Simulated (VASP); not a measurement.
Runs of VASP 6.6.1 on Rh. Symmetry: Fm-3m, No. 225, cubic system. The conventional cell has a = 3.677 Å, b = 3.677 Å, c = 3.677 Å, α = 90.00°, β = 90.00°, γ = 90.00°. Rh (site symmetry m-3m) has 12 Rh at 2.60 Å within 3.4 Å. 

```csv
fixed moment (μB),pressure (GPa),moment (μB)
0.25,24.7,0.25
0.5,26.6,0.50
0.875,31.5,0.88
0.375,25.5,0.38
0.75,(b),0.75
1.0,(a),1.00
```

Alike in all rows: task single point; level LDA; potentials or basis VASP PAW LDA potentials, release 64 (Rh_pv); spin collinear, ferromagnetic start; cell as given; k mesh 22 × 22 × 22; cutoff (eV) 520; smearing gaussian 0.15 eV.

Question: Fill in the values left out.

Answer: (a) 33.5; (b) 29.6.

Caveats: the cell stands under pressure; the total moment is fixed, so each spin has its own Fermi level and the state may be an excited one.

Cost: 6 timed runs behind this (LDA single point) took 96 s to 2.7 min of wall time each (median 1.9 min), on one MPI rank of virtual AMD Turin. Launch command: `mpirun -np 1 vasp_std > vasp.out`. The hosts were shared, so the times are rough.
